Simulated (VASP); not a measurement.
# HfN (Fm-3m) in VASP: single point with LDA

Aim: the single point of HfN with LDA.

Everything below comes from runs of VASP 6.6.1. Logs are shortened: lines on timing, memory, paths and dates and some standing lists are left out, and cuts for length are marked.

## Step 1: The cell of the first run

Symmetry: Fm-3m, No. 225, cubic system. Conventional cell: a = 4.500 Å, b = 4.500 Å, c = 4.500 Å, α = 90.00°, β = 90.00°, γ = 90.00°. Hf (site symmetry m-3m) has 6 N at 2.25 Å within 3.0 Å. N (site symmetry m-3m) has 6 Hf at 2.25 Å within 3.0 Å.

## Step 2: Single point, LDA

Input file INCAR:

```
PREC = Accurate
ENCUT = 600
EDIFF = 1E-6
ISMEAR = 0
SIGMA = 0.1
LREAL = False
LASPH = True
NELM = 120
ALGO = Normal
ISIF = 2
LWAVE = False
LCHARG = False
GGA = CA
NBANDS = 14
GGA_COMPAT = False
```

Input file KPOINTS:

```
regular mesh
0
Gamma
  8 8 8
```

Input file POSCAR:

```
HfN
1.0
    0.0000000000      2.2500000000      2.2500000000
    2.2500000000      0.0000000000      2.2500000000
    2.2500000000      2.2500000000      0.0000000000
Hf N
1 1
Direct
    0.0000000000      0.0000000000      0.0000000000
    0.5000000000      0.5000000000      0.5000000000
```

Potentials or basis: VASP PAW LDA potentials, release 64 (Hf_pv, N).

Started as:

```console
cat potpaw_LDA.64/Hf_pv/POTCAR potpaw_LDA.64/N/POTCAR > POTCAR
mpirun -np 1 vasp_std > vasp.out
```

OUTCAR:

```text
PREC = Accurate
   ENCUT = 600
   EDIFF = 1E-6
   ISMEAR = 0
   LREAL = False
   LASPH = True
   NELM = 120
   ISIF = 2
   GGA = CA

 ion  position               nearest neighbor table
   1  0.000  0.000  0.000-   2 2.25   2 2.25   2 2.25   2 2.25   2 2.25   2 2.25
   2  0.500  0.500  0.500-   1 2.25   1 2.25   1 2.25   1 2.25   1 2.25   1 2.25

  LATTYP: Found a face centered cubic cell.
 ALAT       =     4.5000000000

  Lattice vectors:

 A1 = (   0.0000000000,   2.2500000000,   2.2500000000)
 A2 = (   2.2500000000,   0.0000000000,   2.2500000000)
 A3 = (   2.2500000000,   2.2500000000,   0.0000000000)

Analysis of symmetry for initial positions (statically):
=====================================================================
 Subroutine PRICEL returns:
 Original cell was already a primitive cell.

 Routine SETGRP: Setting up the symmetry group for a
 face centered cubic supercell.

 Subroutine GETGRP returns: Found 48 space group operations
 (whereof 48 operations were pure point group operations)
 out of a pool of 48 trial point group operations.

The static configuration has the point symmetry O_h .

Analysis of symmetry for dynamics (positions and initial velocities):
=====================================================================
 Subroutine PRICEL returns:
 Original cell was already a primitive cell.

 Routine SETGRP: Setting up the symmetry group for a
 face centered cubic supercell.

 Subroutine GETGRP returns: Found 48 space group operations
 (whereof 48 operations were pure point group operations)
 out of a pool of 48 trial point group operations.

The dynamic configuration has the point symmetry O_h .

 Subroutine INISYM returns: Found 48 space group operations
 (whereof 48 operations are pure point group operations),
 and found     1 'primitive' translations

----------------------------------------------------------------------------------------

                                     Primitive cell

  volume of cell :      22.7812

  direct lattice vectors                    reciprocal lattice vectors
     0.000000000  2.250000000  2.250000000    -0.222222222  0.222222222  0.222222222
     2.250000000  0.000000000  2.250000000     0.222222222 -0.222222222  0.222222222
     2.250000000  2.250000000  0.000000000     0.222222222  0.222222222 -0.222222222

  length of vectors
     3.181980515  3.181980515  3.181980515     0.384900179  0.384900179  0.384900179

  position of ions in fractional coordinates (direct lattice)
     0.000000000  0.000000000  0.000000000
     0.500000000  0.500000000  0.500000000

  ion indices of the primitive-cell ions
   primitive index   ion index
                 1           1
                 2           2

----------------------------------------------------------------------------------------

 KPOINTS: regular mesh

Automatic generation of k-mesh.
 Grid dimensions read from file:
 generate k-points for:    8    8    8

 Generating k-lattice:

  Cartesian coordinates                     Fractional coordinates (reciprocal lattice)
    -0.027777778  0.027777778  0.027777778     0.125000000  0.000000000  0.000000000
     0.027777778 -0.027777778  0.027777778     0.000000000  0.125000000  0.000000000
     0.027777778  0.027777778 -0.027777778     0.000000000  0.000000000  0.125000000

  Length of vectors
     0.048112522  0.048112522  0.048112522

  Shift w.r.t. Gamma in fractional coordinates (k-lattice)
     0.000000000  0.000000000  0.000000000

 Subroutine IBZKPT returns following result:
 ===========================================

 Found     29 irreducible k-points:

 Following reciprocal coordinates:
            Coordinates               Weight
  0.000000  0.000000  0.000000      1.000000
  0.125000  0.000000  0.000000      8.000000
  0.250000  0.000000  0.000000      8.000000
  0.375000  0.000000  0.000000      8.000000
  0.500000  0.000000  0.000000      4.000000
  0.125000  0.125000  0.000000      6.000000
[... 16 lines left out ...]
  0.500000  0.250000  0.125000     48.000000
 -0.375000  0.250000  0.125000     24.000000
 [... further k-points ...]
   k-points           NKPTS =     29   k-points in BZ     NKDIM =     29   number of bands    NBANDS=     14
   number of dos      NEDOS =    301   number of ions     NIONS =      2
   total plane-waves  NPLWV =  21952
   dimension x,y,z NGX =    28 NGY =   28 NGZ =   28
   dimension x,y,z NGXF=    56 NGYF=   56 NGZF=   56
   ions per type =               1   1
   NGX,Y,Z   is equivalent  to a cutoff of  14.63, 14.63, 14.63 a.u.
   NGXF,Y,Z  is equivalent  to a cutoff of  29.26, 29.26, 29.26 a.u.
 SYSTEM =  unknown system
   PREC   = accura    normal or accurate (medium, high low for compatibility)
   ISTART =      0    job   : 0-new  1-cont  2-samecut
   ICHARG =      2    charge: 1-file 2-atom 10-const
   ISPIN  =      1    spin polarized calculation?
   LNONCOLLINEAR =      F non collinear calculations
   LSORBIT =      F    spin-orbit coupling
   LASPH  =      T    aspherical Exc in radial PAW
   ENCUT  =  600.0 eV  44.10 Ry    6.64 a.u.   6.36  6.36  6.36*2*pi/ulx,y,z
   NELM   =    120;   NELMIN=  2; NELMDL= -5     # of ELM steps
   EDIFF  = 0.1E-05   stopping-criterion for ELM
   LREAL  =      F    real-space projection
   EDIFFG = 0.1E-04   stopping-criterion for IOM
   NSW    =      0    number of steps for IOM
   IBRION =     -1    ionic relax: 0-MD 1-quasi-New 2-CG
   NFREE  =      0    steps in history (QN), initial steepest desc. (CG)
   ISIF   =      2    stress and relaxation
   ISYM   =      2    0-nonsym 1-usesym 2-fastsym
   POTIM  = 0.5000    time-step for ionic-motion
   TEBEG  =    0.0;   TEEND  =   0.0 temperature during run
   PSTRESS=    0.0 pullay stress
   NELECT =      15.0000    total number of electrons
   NUPDOWN=      -1.0000    fix difference up-down
   EMIN   =  10.00;   EMAX   =-10.00  energy-range for DOS
   EFERMI =   0.00;   METHOD = LEGACY
   ISMEAR =     0;   SIGMA  =   0.10  broadening in eV -4-tet -1-fermi 0-gaus
   EFERMI_NEDOS =   21; number of points for ismear=-14 and -15
   IALGO  =     38    algorithm
   IMIX   =      4    mixing-type and parameters
     AMIX     =   0.40;   BMIX     =  1.00
     AMIX_MAG =   1.60;   BMIX_MAG =  1.00
  volume/ion in A,a.u.               =      11.39        76.87
  Fermi-wavevector in a.u.,A,eV,Ry     =   1.424228  2.691400 27.598388  2.028424
  Thomas-Fermi vector in A             =   2.544741
   LORBIT       =      0    0 simple, 1 ext, 2 COOP (PROOUT), +10 PAW based schemes
   GGA     = CA    functional components
   LHFCALC =     F    Hartree Fock is set to
   AEXX    =    0.0000 exact exchange contribution
   IVDW    =     0    specifies the selected vdW correction
   LEPSILON=     F    determine dielectric tensor
   LRPA    =     F    only Hartree local field effects (RPA)
 non-spin polarized calculation
 Gauss-broadening in eV      SIGMA  =   0.10
  energy-cutoff  :      600.00
  volume of cell :       22.78
 maximum number of plane-waves:       778
 NGX is ok and might be reduce to    28
   NGX = 13   NGY = 13   NGZ = 13

 number of electron      15.0000002 magnetization

 Free energy of the ion-electron system (eV)
  ---------------------------------------------------
  ext. energy  EPLUGINS =         0.00000000
  ---------------------------------------------------
  free energy    TOTEN  =       -23.84202578 eV

  energy without entropy =      -23.83768606  energy(sigma->0) =      -23.83985592

 E-fermi :   8.2890     XC(G=0): -13.0421

 val. band max:        8.2446548025   @ k =   0.1250   0.0000   0.0000
 cond. band min:       8.3043701945   @ k =   0.3750   0.1250   0.0000
 fundamental gap:      0.0597153920
 Fermi energy:         8.2890300092

 k-point     1 :       0.0000    0.0000    0.0000
  band No.  band energies     occupation
      1     -22.5975      2.00000
      2     -22.5975      2.00000
      3     -22.5975      2.00000
      4      -8.9917      2.00000
      5       5.3509      2.00000
      6       5.3509      2.00000
      7       5.3509      2.00000
      8       7.9005      2.00000
      9       7.9005      2.00000
     10       7.9005      2.00000
     11      10.2346      0.00000
     12      10.2346      0.00000
     13      10.4116      0.00000
     14      17.9802      0.00000

 k-point     2 :       0.1250    0.0000    0.0000
  band No.  band energies     occupation
      1     -22.7617      2.00000
      2     -22.6111      2.00000
      3     -22.6111      2.00000
      4      -8.6229      2.00000
      5       4.0247      2.00000
      6       4.5342      2.00000
      7       4.5342      2.00000
      8       8.2447      1.46971
      9       8.4005      0.11503
     10       8.4005      0.11503
     11      11.3719      0.00000
     12      11.3719      0.00000
     13      11.4138      0.00000
     14      19.1552      0.00000

 k-point     3 :       0.2500    0.0000    0.0000
  band No.  band energies     occupation
      1     -23.1354      2.00000
      2     -22.6438      2.00000
      3     -22.6438      2.00000
      4      -7.6909      2.00000
      5       1.8994      2.00000
      6       3.2791      2.00000
      7       3.2791      2.00000
      8       8.8940      0.00000
      9       9.6144      0.00000
     10       9.6144      0.00000
     11      13.1932      0.00000
     12      13.6837      0.00000
     13      13.6837      0.00000
     14      19.6839      0.00000
[... 324 lines left out ...]
 k-point    23 :       0.5000    0.2500    0.1250
  band No.  band energies     occupation
      1     -23.3807      2.00000
      2     -22.9216      2.00000
      3     -22.7467      2.00000
      4      -6.8931      2.00000
      5       0.7729      2.00000
      6       2.5779      2.00000
      7       3.0310      2.00000
      8       8.5503      0.00022
      9      11.8493      0.00000
     10      12.0859      0.00000
     11      13.3944      0.00000
     12      15.6735      0.00000
     13      17.5682      0.00000
     14      19.5102      0.00000

 k-point    24 :      -0.3750    0.2500    0.1250
  band No.  band energies     occupation
      1     -23.4570      2.00000
      2     -22.9463      2.00000
      3     -22.7768      2.00000
      4      -6.6913      2.00000
      5       0.5800      2.00000
      6       2.5770      2.00000
      7       2.6123      2.00000
      8       9.9683      0.00000
      9      10.3887      0.00000
     10      12.6989      0.00000
     11      14.8184      0.00000
     12      16.1732      0.00000
     13      17.8402      0.00000
     14      19.0985      0.00000

 [... further k-points ...]

------------------------ aborting loop because EDIFF is reached ----------------------------------------

  FORCE on cell =-STRESS in cart. coord.  units (eV):
  Direction    XX          YY          ZZ          XY          YZ          ZX
  --------------------------------------------------------------------------------------
  -------------------------------------------------------------------------------------
  Total       -1.0246042     -1.0246042     -1.0246042      0.0000000      0.0000000      0.0000000
  in kB      -72.0591545    -72.0591545    -72.0591545      0.0000000      0.0000000      0.0000000
  external PRESSURE =     -72.0591545 kB  Pullay stress =       0.0000000 kB

 VOLUME and BASIS-vectors are now :
 -----------------------------------------------------------------------------
  energy-cutoff  :      600.00
  volume of cell :       22.78
      direct lattice vectors                 reciprocal lattice vectors
     0.000000000  2.250000000  2.250000000    -0.222222222  0.222222222  0.222222222
     2.250000000  0.000000000  2.250000000     0.222222222 -0.222222222  0.222222222
     2.250000000  2.250000000  0.000000000     0.222222222  0.222222222 -0.222222222

 POSITION                                       TOTAL-FORCE (eV/Angst)
 -----------------------------------------------------------------------------------
      0.00000      0.00000      0.00000         0.000000     -0.000000     -0.000000
      2.25000      2.25000      2.25000        -0.000000      0.000000      0.000000
 -----------------------------------------------------------------------------------
    total drift:                                0.000000      0.000000      0.000000

  FREE ENERGIE OF THE ION-ELECTRON SYSTEM (eV)
  ---------------------------------------------------
  free  energy   TOTEN  =       -23.8420257824 eV

  energy  without entropy=      -23.8376860587  energy(sigma->0) =      -23.83985592
```

Run time: 10 s. Hardware: 1 thread of Intel Xeon 8481C, shared host; peak memory 0.15 GiB.

Results:

| Property | Result |
| --- | --- |
| Free energy | -23.8420 eV |
| Pressure | -7.2 GPa |
| Band gap on the k mesh | zero (an odd number of electrons rules out a gap without spin polarisation) |

Caveat: the cell stands under tension; spin-orbit coupling is left out, which moves the levels of the heavy elements; an odd number of electrons without spin polarisation forces a metal; a magnetic or distorted state may lie lower.

The gap in the log of VASP goes by the Fermi energy; the results here count the filled bands.